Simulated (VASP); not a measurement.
# Ti4C in VASP: notebook

The runs below take Ti4C through single point, with PBE.

Program: VASP 6.6.1. These are calculated values, not measurements. Logs are shortened: lines on timing, memory, paths and dates and some standing lists are left out, and cuts for length are marked.

## 1. The cell of the first run

The cell holds a slab with vacuum, 5 atoms: a = 2.908 Å, b = 4.112 Å, c = 19.654 Å, α = 90.00°, β = 90.00°, γ = 90.00°.

## 2. Single point, PBE

File INCAR:

```
SYSTEM = Ti4C
  ALGO = Normal
  DIPOL = 0.5 0.5 0.345
  EDIFF = 1E-7
  ENCUT = 520
  GGA = PE
  IDIPOL = 3
  ISIF = 2
  ISMEAR = 0
  LASPH = .TRUE.
  LCHARG = .TRUE.
  LDIPOL = .TRUE.
  LELF = .TRUE.
  LREAL = .FALSE.
  LVACPOTAV = .TRUE.
  LVHAR = .TRUE.
  LWAVE = .FALSE.
  NBANDS = 34
  NELM = 60
  PREC = Accurate
  SIGMA = 0.1
```

File KPOINTS:

```
k-points
0
G
  9 7 1
  0 0 0
```

File POSCAR:

```
Ti4C
1.0
    2.9076478547      0.0000000000      0.0000000000
    0.0000000000      4.1120350307      0.0000000000
    0.0000000000      0.0000000000     19.6538060989
Ti C
4 1
Direct
    0.5000000000      0.5000000000      0.2035229197
    0.0000000000      0.0000000000      0.2774945423
    0.5000000000      0.5000000000      0.3439527020
    0.0000000000      0.0000000000      0.4148716059
    0.3333333333      0.1000000000      0.4857964142
```

Potentials or basis: VASP PAW PBE potentials, release 64 (Ti_sv, C).

Command:

```bash
cat potpaw_PBE.64/Ti_sv/POTCAR potpaw_PBE.64/C/POTCAR > POTCAR
mpirun -np 1 vasp_std > vasp.out
```

OUTCAR:

```text
SYSTEM = Ti4C
   EDIFF = 1E-7
   ENCUT = 520
   GGA = PE
   ISIF = 2
   ISMEAR = 0
   LASPH = .TRUE.
   LREAL = .FALSE.
   NELM = 60
   PREC = Accurate

 ion  position               nearest neighbor table
   1  0.500  0.500  0.204-   3 2.76   2 2.91   2 2.91   2 2.91   2 2.91
   2  0.000  0.000  0.277-   4 2.70   3 2.84   3 2.84   3 2.84   3 2.84   1 2.91   1 2.91   1 2.91
                             1 2.91
   3  0.500  0.500  0.344-   1 2.76   2 2.84   2 2.84   2 2.84   2 2.84   4 2.88   4 2.88   4 2.88
                             4 2.88
   4  0.000  0.000  0.415-   5 1.75   5 2.42   2 2.70   3 2.88   3 2.88   3 2.88   3 2.88
   5  0.333  0.100  0.486-   4 1.75   4 2.42

  LATTYP: Found a simple orthorhombic cell.
 ALAT       =     2.9076478547
 B/A-ratio  =     1.4142135624
 C/A-ratio  =     6.7593488211

  Lattice vectors:

 A1 = (   2.9076478547,   0.0000000000,   0.0000000000)
 A2 = (   0.0000000000,   4.1120350307,   0.0000000000)
 A3 = (   0.0000000000,   0.0000000000,  19.6538060989)

Analysis of symmetry for initial positions (statically):
=====================================================================
 Subroutine PRICEL returns:
 Original cell was already a primitive cell.

 Routine SETGRP: Setting up the symmetry group for a
 simple orthorhombic supercell.

 Subroutine GETGRP returns: Found  1 space group operations
 (whereof  1 operations were pure point group operations)
 out of a pool of  8 trial point group operations.

The static configuration has the point symmetry C_1 .

Analysis of symmetry for dynamics (positions and initial velocities):
=====================================================================
 Subroutine PRICEL returns:
 Original cell was already a primitive cell.

 Routine SETGRP: Setting up the symmetry group for a
 simple orthorhombic supercell.

 Subroutine GETGRP returns: Found  1 space group operations
 (whereof  1 operations were pure point group operations)
 out of a pool of  8 trial point group operations.

The dynamic configuration has the point symmetry C_1 .

 Subroutine INISYM returns: Found  1 space group operations
 (whereof  1 operations are pure point group operations),
 and found     1 'primitive' translations

----------------------------------------------------------------------------------------

                                     Primitive cell

  volume of cell :     234.9878

  direct lattice vectors                    reciprocal lattice vectors
     2.907647855  0.000000000  0.000000000     0.343920602  0.000000000  0.000000000
[... 93 lines left out ...]
   LREAL  =      F    real-space projection
   EDIFFG = 0.1E-05   stopping-criterion for IOM
   NSW    =      0    number of steps for IOM
   IBRION =     -1    ionic relax: 0-MD 1-quasi-New 2-CG
   NFREE  =      0    steps in history (QN), initial steepest desc. (CG)
   ISIF   =      2    stress and relaxation
   ISYM   =      2    0-nonsym 1-usesym 2-fastsym
   POTIM  = 0.5000    time-step for ionic-motion
   TEBEG  =    0.0;   TEEND  =   0.0 temperature during run
   PSTRESS=    0.0 pullay stress
   NELECT =      52.0000    total number of electrons
   NUPDOWN=      -1.0000    fix difference up-down
   EMIN   =  10.00;   EMAX   =-10.00  energy-range for DOS
   EFERMI =   0.00;   METHOD = LEGACY
   ISMEAR =     0;   SIGMA  =   0.10  broadening in eV -4-tet -1-fermi 0-gaus
   EFERMI_NEDOS =   21; number of points for ismear=-14 and -15
   IALGO  =     38    algorithm
   IMIX   =      4    mixing-type and parameters
     AMIX     =   0.40;   BMIX     =  1.00
     AMIX_MAG =   1.60;   BMIX_MAG =  1.00
  volume/ion in A,a.u.               =      47.00       317.16
  Fermi-wavevector in a.u.,A,eV,Ry     =   0.990210  1.871226 13.340741  0.980517
  Thomas-Fermi vector in A             =   2.121865
   LORBIT       =      0    0 simple, 1 ext, 2 COOP (PROOUT), +10 PAW based schemes
   GGA     = PE    functional components
   LHFCALC =     F    Hartree Fock is set to
   AEXX    =    0.0000 exact exchange contribution
   IVDW    =     0    specifies the selected vdW correction
   LEPSILON=     F    determine dielectric tensor
   LRPA    =     F    only Hartree local field effects (RPA)
 non-spin polarized calculation
 Gauss-broadening in eV      SIGMA  =   0.10
  energy-cutoff  :      520.00
  volume of cell :      234.99
 maximum number of plane-waves:      6369
 NGX is ok and might be reduce to    24

 number of electron      52.0000013 magnetization

 dipolmoment           0.000000      0.000000      0.213591 electrons x Angstroem

 Free energy of the ion-electron system (eV)
  ---------------------------------------------------
  ext. energy  EPLUGINS =         0.00000000
  ---------------------------------------------------
  free energy    TOTEN  =       -34.25211487 eV

  energy without entropy =      -34.21577726  energy(sigma->0) =      -34.23394607

 E-fermi :  -0.7230     XC(G=0):  -4.8192

 val. band max:       -0.7377705238   @ k =   0.4444  -0.1429   0.0000
 cond. band min:      -0.7210493756   @ k =   0.3333   0.2857   0.0000
 fundamental gap:      0.0167211482
 Fermi energy:        -0.7229991817

 k-point     1 :       0.0000    0.0000    0.0000
  band No.  band energies     occupation
      1     -57.7099      2.00000
      2     -57.4074      2.00000
      3     -57.2964      2.00000
      4     -56.6700      2.00000
      5     -34.1236      2.00000
      6     -34.0412      2.00000
[... 877 lines left out ...]
     33       0.8369      0.00000
     34       1.1313      0.00000

 [... further k-points ...]
[... 5 lines left out ...]
  --------------------------------------------------------------------------------------
  -------------------------------------------------------------------------------------
  Total        1.3921150     -2.0630715      0.2934915      0.5622219      1.0407199      3.7900606
  in kB        9.4916215    -14.0662903      2.0010634      3.8333023      7.0957641     25.8411271
  external PRESSURE =      -0.8578685 kB  Pullay stress =       0.0000000 kB

 VOLUME and BASIS-vectors are now :
 -----------------------------------------------------------------------------
  energy-cutoff  :      520.00
  volume of cell :      234.99
      direct lattice vectors                 reciprocal lattice vectors
     2.907647855  0.000000000  0.000000000     0.343920602  0.000000000  0.000000000
     0.000000000  4.112035031  0.000000000     0.000000000  0.243188590  0.000000000
     0.000000000  0.000000000 19.653806099     0.000000000  0.000000000  0.050880730

 POSITION                                       TOTAL-FORCE (eV/Angst)
 -----------------------------------------------------------------------------------
      1.45382      2.05602      4.00000         0.013528     -0.001089      0.338552
      0.00000      0.00000      5.45382        -0.243532      0.031883     -0.364911
      1.45382      2.05602      6.75998         0.266505     -0.251289     -0.448141
      0.00000      0.00000      8.15381        -2.590788     -0.333521      0.402914
      0.96922      0.41120      9.54775         2.554286      0.554016      0.071586
 -----------------------------------------------------------------------------------
    total drift:                                0.000011      0.000013      0.001131

  FREE ENERGIE OF THE ION-ELECTRON SYSTEM (eV)
  ---------------------------------------------------
  free  energy   TOTEN  =       -34.2521148710 eV

  energy  without entropy=      -34.2157772643  energy(sigma->0) =      -34.23394607

 vacuum level on the upper side and lower side of the slab         5.830         2.597
```

OSZICAR:

```text
N       E                     dE             d eps       ncg     rms          rms(c)
DAV:   1     0.599208021631E+03    0.59921E+03   -0.28101E+04  2568   0.148E+03
DAV:   2     0.449252193429E+02   -0.55428E+03   -0.54311E+03  2326   0.467E+02
DAV:   3    -0.294006636022E+02   -0.74326E+02   -0.72250E+02  3740   0.146E+02
[... 23 lines left out ...]
DAV:  27    -0.342521126933E+02   -0.72529E-05   -0.43657E-07  1712   0.268E-03    0.960E-04
DAV:  28    -0.342521141684E+02   -0.14750E-05   -0.14910E-07  1884   0.211E-03    0.475E-04
DAV:  29    -0.342521146132E+02   -0.44484E-06   -0.36052E-08  1446   0.102E-03    0.218E-04
DAV:  30    -0.342521148109E+02   -0.19774E-06   -0.29431E-08  1496   0.776E-04    0.240E-04
DAV:  31    -0.342521148710E+02   -0.60013E-07   -0.12563E-08  1342   0.546E-04
   1 F= -.34252115E+02 E0= -.34233946E+02  d E =-.363376E-01
```

Run time: 4.8 min. Hardware: 1 thread of AMD EPYC 9R45 (Zen 5), shared host; peak memory 0.42 GiB.

Results:

- Free energy: -34.2521 eV
- Largest force: 2.643 eV/Å
- Band gap on the k mesh: zero (bands 26 and 27 overlap by 0.26 eV)

Forces in eV/Å, atoms in the order of the input:
```
Ti   0.014 -0.001  0.339
Ti  -0.244  0.032 -0.365
Ti   0.267 -0.251 -0.448
Ti  -2.591 -0.334  0.403
C    2.554  0.554  0.072
```

## 3. Single point, PBE

File INCAR:

```
PREC = Accurate
ENCUT = 520
EDIFF = 1E-6
ISMEAR = 0
SIGMA = 0.1
LREAL = F
LASPH = T
NELM = 60
ALGO = Normal
ISIF = 2
LWAVE = F
LCHARG = T
LDIPOL = T
IDIPOL = 3
DIPOL = 0.5 0.5 0.334
GGA = PE
LELF = T
LVHAR = T
LVACPOTAV = T
NBANDS = 34
```

File KPOINTS:

```
regular mesh
0
Gamma
  9 7 1
```

POSCAR: that of step 2 with these lines changed.

```diff
@@ -12,2 +12,2 @@
     0.0000000000      0.0000000000      0.4148716059
-    0.3333333333      0.1000000000      0.4857964142
+    0.1666666667      0.4000000000      0.4321307184
```

Potentials or basis: VASP PAW PBE potentials, release 64 (Ti_sv, C).

Command:

```bash
cat potpaw_PBE.64/Ti_sv/POTCAR potpaw_PBE.64/C/POTCAR > POTCAR
mpirun -np 1 vasp_std > vasp.out
```

OUTCAR:

```text
PREC = Accurate
   ENCUT = 520
   EDIFF = 1E-6
   ISMEAR = 0
   LREAL = F
   LASPH = T
   NELM = 60
   ISIF = 2
   GGA = PE

 ion  position               nearest neighbor table
   1  0.500  0.500  0.204-   3 2.76   2 2.91   2 2.91   2 2.91   2 2.91
   2  0.000  0.000  0.277-   4 2.70   3 2.84   3 2.84   3 2.84   3 2.84   1 2.91   1 2.91   1 2.91
                             1 2.91
   3  0.500  0.500  0.344-   5 2.03   1 2.76   2 2.84   2 2.84   2 2.84   2 2.84   4 2.88   4 2.88
                             4 2.88   4 2.88
   4  0.000  0.000  0.415-   5 1.75   2 2.70   3 2.88   3 2.88   3 2.88   3 2.88
   5  0.167  0.400  0.432-   4 1.75   3 2.03

  LATTYP: Found a simple orthorhombic cell.
 ALAT       =     2.9076478547
 B/A-ratio  =     1.4142135624
 C/A-ratio  =     6.7593488211

  Lattice vectors:

 A1 = (   2.9076478547,   0.0000000000,   0.0000000000)
 A2 = (   0.0000000000,   4.1120350307,   0.0000000000)
 A3 = (   0.0000000000,   0.0000000000,  19.6538060989)

Analysis of symmetry for initial positions (statically):
=====================================================================
 Subroutine PRICEL returns:
 Original cell was already a primitive cell.

 Routine SETGRP: Setting up the symmetry group for a
 simple orthorhombic supercell.

 Subroutine GETGRP returns: Found  1 space group operations
 (whereof  1 operations were pure point group operations)
 out of a pool of  8 trial point group operations.

The static configuration has the point symmetry C_1 .

Analysis of symmetry for dynamics (positions and initial velocities):
=====================================================================
 Subroutine PRICEL returns:
 Original cell was already a primitive cell.

 Routine SETGRP: Setting up the symmetry group for a
 simple orthorhombic supercell.

 Subroutine GETGRP returns: Found  1 space group operations
 (whereof  1 operations were pure point group operations)
 out of a pool of  8 trial point group operations.

[... 127 lines left out ...]
  volume/ion in A,a.u.               =      47.00       317.16
  Fermi-wavevector in a.u.,A,eV,Ry     =   0.990210  1.871226 13.340741  0.980517
  Thomas-Fermi vector in A             =   2.121865
   LORBIT       =      0    0 simple, 1 ext, 2 COOP (PROOUT), +10 PAW based schemes
   GGA     = PE    functional components
   LHFCALC =     F    Hartree Fock is set to
   AEXX    =    0.0000 exact exchange contribution
   IVDW    =     0    specifies the selected vdW correction
   LEPSILON=     F    determine dielectric tensor
   LRPA    =     F    only Hartree local field effects (RPA)
 non-spin polarized calculation
 Gauss-broadening in eV      SIGMA  =   0.10
  energy-cutoff  :      520.00
  volume of cell :      234.99
 maximum number of plane-waves:      6369
 NGX is ok and might be reduce to    24

 dipolmoment           0.000000      0.000000     -0.169634 electrons x Angstroem

 number of electron      52.0000014 magnetization

 dipolmoment           0.000000      0.000000      0.081793 electrons x Angstroem

 Free energy of the ion-electron system (eV)
  ---------------------------------------------------
  ext. energy  EPLUGINS =         0.00000000
  ---------------------------------------------------
  free energy    TOTEN  =       -36.61666272 eV

  energy without entropy =      -36.58863231  energy(sigma->0) =      -36.60264751

 E-fermi :  -0.0024     XC(G=0):  -4.6475

 val. band max:       -0.0147425672   @ k =   0.2222   0.4286   0.0000
 cond. band min:       0.0140991548   @ k =   0.2222  -0.1429   0.0000
 fundamental gap:      0.0288417220
 Fermi energy:        -0.0023796364

 k-point     1 :       0.0000    0.0000    0.0000
  band No.  band energies     occupation
      1     -57.0001      2.00000
      2     -56.6155      2.00000
      3     -56.5118      2.00000
      4     -56.4524      2.00000
      5     -33.3873      2.00000
      6     -33.3136      2.00000
[... 877 lines left out ...]
     33       1.5546      0.00000
     34       1.7454      0.00000

 [... further k-points ...]
[... 5 lines left out ...]
  --------------------------------------------------------------------------------------
  -------------------------------------------------------------------------------------
  Total        1.6533066      0.9020566      2.3576880      2.8321210      1.8187641      0.2718539
  in kB       11.2724599      6.1503398     16.0750241     19.3097703     12.4005709      1.8535351
  external PRESSURE =      11.1659413 kB  Pullay stress =       0.0000000 kB

 VOLUME and BASIS-vectors are now :
 -----------------------------------------------------------------------------
  energy-cutoff  :      520.00
  volume of cell :      234.99
      direct lattice vectors                 reciprocal lattice vectors
     2.907647855  0.000000000  0.000000000     0.343920602  0.000000000  0.000000000
     0.000000000  4.112035031  0.000000000     0.000000000  0.243188590  0.000000000
     0.000000000  0.000000000 19.653806099     0.000000000  0.000000000  0.050880730

 POSITION                                       TOTAL-FORCE (eV/Angst)
 -----------------------------------------------------------------------------------
      1.45382      2.05602      4.00000        -0.028049      0.006680      0.313840
      0.00000      0.00000      5.45382        -0.019499     -0.088870     -1.397958
      1.45382      2.05602      6.75998         0.322019     -0.162497      0.071840
      0.00000      0.00000      8.15381        -1.902029     -3.825034      0.981232
      0.48461      1.64481      8.49301         1.627559      4.069720      0.031046
 -----------------------------------------------------------------------------------
    total drift:                                0.000089      0.000080      0.001231

  FREE ENERGIE OF THE ION-ELECTRON SYSTEM (eV)
  ---------------------------------------------------
  free  energy   TOTEN  =       -36.6166627189 eV

  energy  without entropy=      -36.5886323110  energy(sigma->0) =      -36.60264751

 vacuum level on the upper side and lower side of the slab         4.558         3.319
```

OSZICAR:

```text
N       E                     dE             d eps       ncg     rms          rms(c)
DAV:   1     0.606298574072E+03    0.60630E+03   -0.28207E+04  2584   0.148E+03
DAV:   2     0.429895706154E+02   -0.56331E+03   -0.55164E+03  2354   0.468E+02
DAV:   3    -0.340540471116E+02   -0.77044E+02   -0.75306E+02  3680   0.150E+02
[... 21 lines left out ...]
DAV:  25    -0.366166226081E+02   -0.23320E-04   -0.20163E-06  1768   0.900E-03    0.365E-03
DAV:  26    -0.366166577863E+02   -0.35178E-04   -0.53678E-06  1924   0.736E-03    0.144E-03
DAV:  27    -0.366166610446E+02   -0.32583E-05   -0.39340E-07  1532   0.525E-03    0.637E-04
DAV:  28    -0.366166624037E+02   -0.13591E-05   -0.20427E-07  1436   0.284E-03    0.386E-04
DAV:  29    -0.366166627189E+02   -0.31517E-06   -0.11735E-07  1342   0.177E-03
   1 F= -.36616663E+02 E0= -.36602648E+02  d E =-.280304E-01
```

stdout:

```text
POSCAR found type information on POSCAR TiC
 POSCAR found :  2 types and       5 ions
 scaLAPACK will be used
 LDA part: xc-table for (Slater+PW92), standard interpolation
 POSCAR, INCAR and KPOINTS ok, starting setup
 FFT: planning ... GRIDC
 FFT: planning ... GRID_SOFT
 FFT: planning ... GRID
 WAVECAR not read
 entering main loop
 -----------------------------------------------------------------------------
|                                                                             |
|           W    W    AA    RRRRR   N    N  II  N    N   GGGG   !!!           |
|           W    W   A  A   R    R  NN   N  II  NN   N  G    G  !!!           |
|           W    W  A    A  R    R  N N  N  II  N N  N  G       !!!           |
|           W WW W  AAAAAA  RRRRR   N  N N  II  N  N N  G  GGG   !            |
|           WW  WW  A    A  R   R   N   NN  II  N   NN  G    G                |
|           W    W  A    A  R    R  N    N  II  N    N   GGGG   !!!           |
|                                                                             |
|     Did not find any points to average over, which means that no vacuum     |
|     field-free region was found. Please increase the size of  your cell     |
|     in the dimension of the dipole correction to obtain accurate            |
|     workfunction values.                                                    |
|                                                                             |
 -----------------------------------------------------------------------------
```

Wall time 4.5 min (1 thread of AMD EPYC 9R45 (Zen 5), shared host); peak memory 0.42 GiB.

Results:

```
Free energy            : -36.6167 eV
Largest force          : 4.383 eV/Å
Band gap on the k mesh : zero (bands 26 and 27 overlap by 0.33 eV)
```

Forces on the atoms (eV/Å):
```
Ti  -0.028  0.007  0.314
Ti  -0.019 -0.089 -1.398
Ti   0.322 -0.162  0.072
Ti  -1.902 -3.825  0.981
C    1.628  4.070  0.031
```

Levels at points of the mesh, in eV from the Fermi level:
```csv
k point,band 22,band 23,band 24,band 25,band 26,band 27,band 28,band 29,band 30,band 31
"(0.00, 0.00, 0.00)",-1.57,-1.30,-1.28,-0.11,0.15,0.33,0.45,0.54,0.95,1.22
```

## 4. Single point, PBE

File INCAR:

```
PREC = Accurate
ENCUT = 520
EDIFF = 1E-6
ISMEAR = 0
SIGMA = 0.1
LREAL = False
LASPH = True
NELM = 60
ALGO = Normal
ISIF = 2
LWAVE = False
LCHARG = False
LDIPOL = True
IDIPOL = 3
DIPOL = 0.5 0.5 0.336
GGA = PE
NBANDS = 34
```

File KPOINTS:

```
Automatic mesh
0
Gamma
  9 7 1
```

POSCAR: that of step 3 with these lines changed.

```diff
@@ -12,2 +12,2 @@
     0.0000000000      0.0000000000      0.4148716059
-    0.1666666667      0.4000000000      0.4321307184
+    0.3333333333      0.3000000000      0.4424250349
```

Command:

```bash
cat potpaw_PBE.64/Ti_sv/POTCAR potpaw_PBE.64/C/POTCAR > POTCAR
mpirun -np 1 vasp_std > vasp.out
```

It took 4.4 min on 1 thread of AMD EPYC 9R45 (Zen 5), shared host; peak memory 0.42 GiB.

The run converged. Its results:

```
Free energy            : -36.0126 eV
Largest force          : 6.073 eV/Å
Band gap on the k mesh : zero (bands 26 and 27 overlap by 0.21 eV)
```

Forces on the atoms (eV/Å):
```
Ti   0.020 -0.111  0.189
Ti  -0.057  0.239 -1.146
Ti   0.143 -0.895  0.321
Ti  -3.951 -3.933  0.580
C    3.845  4.700  0.055
```

Levels at points of the mesh, in eV from the Fermi level:
```tsv
k point	band 22	band 23	band 24	band 25	band 26	band 27	band 28	band 29	band 30	band 31
(0.00, 0.00, 0.00)	-1.52	-1.33	-0.95	-0.14	0.02	0.33	0.36	0.74	1.11	1.27
```

## 5. Summary

| cell | gap on the mesh (eV) | largest force (eV/Å) |
| --- | --- | --- |
| as given, atomic positions A | none | 2.64 |
| as given, atomic positions B | none | 4.38 |
| as given, atomic positions C | none | 6.07 |

Alike in all rows: task single point; level PBE; potentials or basis VASP PAW PBE potentials, release 64 (Ti_sv, C); no spin polarisation; k mesh 9 × 7 × 1; cutoff (eV) 520; smearing gaussian 0.1 eV.

Total energies depend on the potentials used, so only differences within one code and one set of settings carry meaning.

The gap in the log of VASP goes by the Fermi energy; the results here count the filled bands.